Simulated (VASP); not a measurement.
# H18CO10 in VASP: single point with r2SCAN

Aim: the single point of H18CO10 with r2SCAN.

Program: VASP 6.6.1. These are calculated values, not measurements. Logs are shortened: lines on timing, memory, paths and dates and some standing lists are left out, and cuts for length are marked.

## (1) The cell of the first run

The cell holds a disordered packing, 29 atoms: a = 7.330 Å, b = 7.330 Å, c = 7.330 Å, α = 90.00°, β = 90.00°, γ = 90.00°.

## (2) Single point, r2SCAN

Input file POSCAR:

```
H18CO10
1.0
    7.3304170000      0.0000000000      0.0000000000
    0.0000000000      7.3304170000      0.0000000000
    0.0000000000      0.0000000000      7.3304170000
O H C
10 18 1
Direct
    1.0750275189      0.3341283313      0.6033763154
    0.4355004633      0.4163201084      0.5188517925
    0.3456010756      0.6797294069      0.2417597798
    0.0117046547      0.5583584126      0.3100778578
    0.3933609780      0.6265946398      0.8625293759
    0.9031955481      0.9401511537      0.2366986762
    0.0484692753      0.8183981894      0.8784084180
    0.6559517692      0.9122946212      0.9341624085
    0.0842789708      0.2951128155     -0.0211447725
    0.3625578190      0.1727596124     -0.0798317476
    1.0326561231      0.4202625853      0.5026589892
    1.0303233772      0.2213243803      0.5633785909
    0.3119467828      0.3572920886      0.5468447429
    0.5168737331      0.3201864232      0.5080338540
    0.3841800541      0.6436195922      0.1243312625
    0.4166475113      0.6082327922      0.3319183615
    0.1313022165      0.6059273299      0.2895060404
   -0.0064934914      0.4882805439      0.2018848314
    0.2808571463      0.6772056760      0.8248507554
    0.4236048236      0.5265184777      0.7715659287
    0.7942112979      0.9271368873      0.1569897047
    0.9034001749      0.8156425480      0.2988779492
    0.0565315725      0.8554902129      1.0005706360
   -0.0755891513      0.8550127503      0.8559949591
    0.5890524373      0.8001045507      0.9086113382
    0.5632967401      1.0054680382      0.9295924093
    0.0908406711      0.3360927489     -0.1413698566
    0.2074097558      0.1295833511      0.1511100937
    0.2261399317      0.1896754305      0.0192758475
```

Input file INCAR.step1:

```
PREC = Accurate ; ENCUT = 580
ISMEAR = -1 ; SIGMA = 0.02
LREAL = False ; LASPH = True
NELM = 120 ; NBANDS = 61
GGA = PE ; ALGO = Normal
EDIFF = 1E-5 ; LWAVE = True
LCHARG = False ; GGA_COMPAT = False
```

Input file INCAR.step2:

```
PREC = Accurate ; ENCUT = 580
EDIFF = 1E-6 ; ISMEAR = -1
SIGMA = 0.02 ; LREAL = False
LASPH = True ; NELM = 120
ALGO = Normal ; ISIF = 2
LWAVE = False ; LCHARG = True
METAGGA = R2SCAN ; LMIXTAU = True
LELF = True ; LVHAR = True
NBANDS = 61 ; ISTART = 1
GGA_COMPAT = False
```

Input file KPOINTS:

```
Automatic mesh
0
Gamma
  1 1 1
```

Potentials or basis: VASP PAW PBE potentials, release 64 (O, H, C).

On the command line:

```bash
cat potpaw_PBE.64/O/POTCAR potpaw_PBE.64/H/POTCAR potpaw_PBE.64/C/POTCAR > POTCAR
cp INCAR.step1 INCAR
mpirun -np 1 vasp_gam > vasp.out
cp INCAR.step2 INCAR
mpirun -np 1 vasp_gam > vasp.out
```

OUTCAR:

```text
PREC = Accurate
   ENCUT = 580
   EDIFF = 1E-6
   ISMEAR = -1
   LREAL = False
   LASPH = True
   NELM = 120
   ISIF = 2
   METAGGA = R2SCAN
   ISTART = 1

 ion  position               nearest neighbor table
   1  0.075  0.334  0.603-  12 0.94  11 1.02
   2  0.436  0.416  0.519-  14 0.93  13 1.02
   3  0.346  0.680  0.242-  15 0.94  16 0.99
   4  0.012  0.558  0.310-  18 0.95  17 0.96
   5  0.393  0.627  0.863-  19 0.95  20 1.02
   6  0.903  0.940  0.237-  21 0.99  22 1.02
   7  0.048  0.818  0.878-  23 0.94  24 0.96
   8  0.656  0.912  0.934-  26 0.96  25 0.98
   9  0.084  0.295  0.979-  27 0.93  29 1.33
  10  0.363  0.173  0.920-  29 1.24
  11  0.033  0.420  0.503-   1 1.02
  12  0.030  0.221  0.563-   1 0.94
  13  0.312  0.357  0.547-   2 1.02
  14  0.517  0.320  0.508-   2 0.93
  15  0.384  0.644  0.124-   3 0.94
[... 11 lines left out ...]
  27  0.091  0.336  0.859-   9 0.93
  28  0.207  0.130  0.151-  29 1.07
  29  0.226  0.190  0.019-  28 1.07  10 1.24   9 1.33

  LATTYP: Found a simple cubic cell.
 ALAT       =     7.3304170000

  Lattice vectors:

 A1 = (   7.3304170000,   0.0000000000,   0.0000000000)
 A2 = (   0.0000000000,   7.3304170000,   0.0000000000)
 A3 = (   0.0000000000,   0.0000000000,   7.3304170000)

Analysis of symmetry for initial positions (statically):
=====================================================================
 Subroutine PRICEL returns:
 Original cell was already a primitive cell.

 Routine SETGRP: Setting up the symmetry group for a
 simple cubic supercell.

 Subroutine GETGRP returns: Found  1 space group operations
 (whereof  1 operations were pure point group operations)
 out of a pool of 48 trial point group operations.

The static configuration has the point symmetry C_1 .

Analysis of symmetry for dynamics (positions and initial velocities):
=====================================================================
 Subroutine PRICEL returns:
 Original cell was already a primitive cell.

 Routine SETGRP: Setting up the symmetry group for a
 simple cubic supercell.

 Subroutine GETGRP returns: Found  1 space group operations
 (whereof  1 operations were pure point group operations)
 out of a pool of 48 trial point group operations.

The dynamic configuration has the point symmetry C_1 .

[... 128 lines left out ...]
   EDIFF  = 0.1E-05   stopping-criterion for ELM
   LREAL  =      F    real-space projection
   EDIFFG = 0.1E-04   stopping-criterion for IOM
   NSW    =      0    number of steps for IOM
   IBRION =     -1    ionic relax: 0-MD 1-quasi-New 2-CG
   NFREE  =      0    steps in history (QN), initial steepest desc. (CG)
   ISIF   =      2    stress and relaxation
   ISYM   =      2    0-nonsym 1-usesym 2-fastsym
   POTIM  = 0.5000    time-step for ionic-motion
   TEBEG  =    0.0;   TEEND  =   0.0 temperature during run
   PSTRESS=    0.0 pullay stress
   NELECT =      82.0000    total number of electrons
   NUPDOWN=      -1.0000    fix difference up-down
   EMIN   =  10.00;   EMAX   =-10.00  energy-range for DOS
   EFERMI =   0.00;   METHOD = LEGACY
   ISMEAR =    -1;   SIGMA  =   0.02  broadening in eV -4-tet -1-fermi 0-gaus
   EFERMI_NEDOS =   21; number of points for ismear=-14 and -15
   IALGO  =     38    algorithm
   IMIX   =      4    mixing-type and parameters
     AMIX     =   0.40;   BMIX     =  1.00
     AMIX_MAG =   1.60;   BMIX_MAG =  1.00
  volume/ion in A,a.u.               =      13.58        91.66
  Fermi-wavevector in a.u.,A,eV,Ry     =   0.970251  1.833509 12.808348  0.941387
  Thomas-Fermi vector in A             =   2.100371
   LORBIT       =      0    0 simple, 1 ext, 2 COOP (PROOUT), +10 PAW based schemes
   METAGGA = R2SCAN    functional components
   LHFCALC =     F    Hartree Fock is set to
   AEXX    =    0.0000 exact exchange contribution
   IVDW    =     0    specifies the selected vdW correction
   LEPSILON=     F    determine dielectric tensor
   LRPA    =     F    only Hartree local field effects (RPA)
 non-spin polarized calculation
  energy-cutoff  :      580.00
  volume of cell :      393.90
 maximum number of plane-waves:      6267
 NGX is ok and might be reduce to    60

 number of electron      82.0000011 magnetization

 Free energy of the ion-electron system (eV)
  ---------------------------------------------------
  ext. energy  EPLUGINS =         0.00000000
  ---------------------------------------------------
  free energy    TOTEN  =      -158.89687224 eV

  energy without entropy =     -158.89687224  energy(sigma->0) =     -158.89687224

 E-fermi :  -4.1068     XC(G=0):  -5.8307

 val. band max:       -4.6269838966   @ k =   0.0000   0.0000   0.0000
 cond. band min:       0.8616660883   @ k =   0.0000   0.0000   0.0000
 fundamental gap:      5.4886499850
 Fermi energy:        -4.1068059820

 k-point     1 :       0.0000    0.0000    0.0000
  band No.  band energies     occupation
      1     -27.2298      2.00000
      2     -25.0982      2.00000
      3     -24.7361      2.00000
      4     -24.6470      2.00000
      5     -24.5620      2.00000
      6     -24.2824      2.00000
[... 45 lines left out ...]
     52       5.7043      0.00000
     53       5.7791      0.00000
 [bands above 53 left out]

------------------------ aborting loop because EDIFF is reached ----------------------------------------

  FORCE on cell =-STRESS in cart. coord.  units (eV):
  Direction    XX          YY          ZZ          XY          YZ          ZX
  --------------------------------------------------------------------------------------
  -------------------------------------------------------------------------------------
  Total       -0.9544412     -0.9039682      1.1843719     -0.1547596      0.3905122      1.4973969
  in kB       -3.8821625     -3.6768652      4.8173992     -0.6294802      1.5883972      6.0906196
  external PRESSURE =      -0.9138762 kB  Pullay stress =       0.0000000 kB

 VOLUME and BASIS-vectors are now :
 -----------------------------------------------------------------------------
  energy-cutoff  :      580.00
  volume of cell :      393.90
      direct lattice vectors                 reciprocal lattice vectors
     7.330417000  0.000000000  0.000000000     0.136417887  0.000000000  0.000000000
     0.000000000  7.330417000  0.000000000     0.000000000  0.136417887  0.000000000
     0.000000000  0.000000000  7.330417000     0.000000000  0.000000000  0.136417887

 POSITION                                       TOTAL-FORCE (eV/Angst)
 -----------------------------------------------------------------------------------
      0.54998      2.44930      4.42300         0.257792      2.100371     -0.563795
      3.19240      3.05180      3.80340        -2.838076      0.969446      0.630509
      2.53340      4.98270      1.77220         0.032721      0.041956      2.077503
      0.08580      4.09300      2.27300        -1.385431     -0.444538      0.897260
      2.88350      4.59320      6.32270         1.734256     -1.911342     -0.655775
      6.62080      6.89170      1.73510        -0.773703     -2.023358      0.515678
[... 21 lines left out ...]
      1.52040      0.94990      1.10770         0.053458     -0.547446      0.751719
      1.65770      1.39040      0.14130         1.582107      0.652562     -1.736589
 -----------------------------------------------------------------------------------
    total drift:                                0.000817      0.000972      0.002718

  FREE ENERGIE OF THE ION-ELECTRON SYSTEM (eV)
  ---------------------------------------------------
  free  energy   TOTEN  =      -158.8968722371 eV

  energy  without entropy=     -158.8968722371  energy(sigma->0) =     -158.89687224
```

OSZICAR.step1:

```text
N       E                     dE             d eps       ncg     rms          rms(c)
DAV:   1     0.756987201588E+03    0.75699E+03   -0.46125E+04   122   0.132E+03
DAV:   2    -0.713997494647E+02   -0.82839E+03   -0.79408E+03   151   0.303E+02
DAV:   3    -0.160174307666E+03   -0.88775E+02   -0.88316E+02   135   0.109E+02
DAV:   4    -0.161762715368E+03   -0.15884E+01   -0.15828E+01   156   0.165E+01
DAV:   5    -0.161790303202E+03   -0.27588E-01   -0.27562E-01   156   0.209E+00    0.238E+01
DAV:   6    -0.147552871360E+03    0.14237E+02   -0.47771E+01   156   0.271E+01    0.930E+00
DAV:   7    -0.147135467803E+03    0.41740E+00   -0.23917E+00   148   0.552E+00    0.577E+00
DAV:   8    -0.146864667586E+03    0.27080E+00   -0.56758E-01   156   0.381E+00    0.911E-01
DAV:   9    -0.146848469715E+03    0.16198E-01   -0.75405E-02   148   0.130E+00    0.449E-01
DAV:  10    -0.146852280493E+03   -0.38108E-02   -0.39798E-02   127   0.973E-01    0.299E-01
DAV:  11    -0.146851380095E+03    0.90040E-03   -0.53876E-03   140   0.429E-01    0.148E-01
DAV:  12    -0.146851038058E+03    0.34204E-03   -0.28771E-03   122   0.290E-01    0.488E-02
DAV:  13    -0.146850799596E+03    0.23846E-03   -0.51828E-04   140   0.141E-01    0.275E-02
DAV:  14    -0.146850748878E+03    0.50718E-04   -0.91467E-05   132   0.483E-02    0.163E-02
DAV:  15    -0.146850737066E+03    0.11812E-04   -0.21613E-05   116   0.274E-02    0.663E-03
DAV:  16    -0.146850736328E+03    0.73746E-06   -0.54290E-06    92   0.158E-02
   1 F= -.14685074E+03 E0= -.14685074E+03  d E =-.311750E-10
```

It took 4.9 min on 1 thread of Intel Xeon 8481C, shared host; peak memory 0.54 GiB.

What came out:

```yaml
Free_energy: -158.8969 eV
Pressure: -0.1 GPa
Largest_force: 3.065 eV/Å
```

Forces in eV/Å, atoms in the order of the input:
```
O    0.258  2.100 -0.564
O   -2.838  0.969  0.631
O    0.033  0.042  2.078
O   -1.385 -0.445  0.897
O    1.734 -1.911 -0.656
O   -0.774 -2.023  0.516
O    0.104 -0.420 -1.418
O    0.430 -0.520  0.064
O   -0.230 -0.990  2.621
O   -1.512 -0.027  1.069
H    0.407 -0.354  0.698
H   -0.537 -1.725 -0.340
H    1.259  0.749 -0.276
H    1.501 -1.677 -0.159
H    0.437 -0.452 -1.502
H   -0.503  0.330 -0.588
H    1.695  0.846 -0.157
H   -0.396 -0.532 -0.608
H   -1.303  0.674 -0.361
H   -0.388  1.374  1.030
H    0.591  0.339  0.170
H    0.282  1.729 -0.862
H    0.369  0.360  1.981
H   -0.542 -0.022 -0.476
H   -0.120  0.087 -0.038
H   -0.370  0.436  0.006
H    0.163  0.955 -2.771
H    0.053 -0.547  0.752
C    1.582  0.653 -1.737
```

Stress tensor (GPa, compression positive):
```
-0.39 -0.06  0.61
-0.06 -0.37  0.16
 0.61  0.16  0.48
```

Levels at points of the mesh, in eV from the Fermi level:
```
           k point  band 38  band 39  band 40  band 41  band 42  band 43  band 44  band 45
(0.00, 0.00, 0.00)    -0.89    -0.87    -0.75    -0.52     4.97     5.01     7.57     7.68
```

Caveat: the k points lie up to 0.86 Å⁻¹ apart, too coarse for converged energies, forces and pressures; the PAW data sets were made with another functional, which shifts forces and pressure a little.
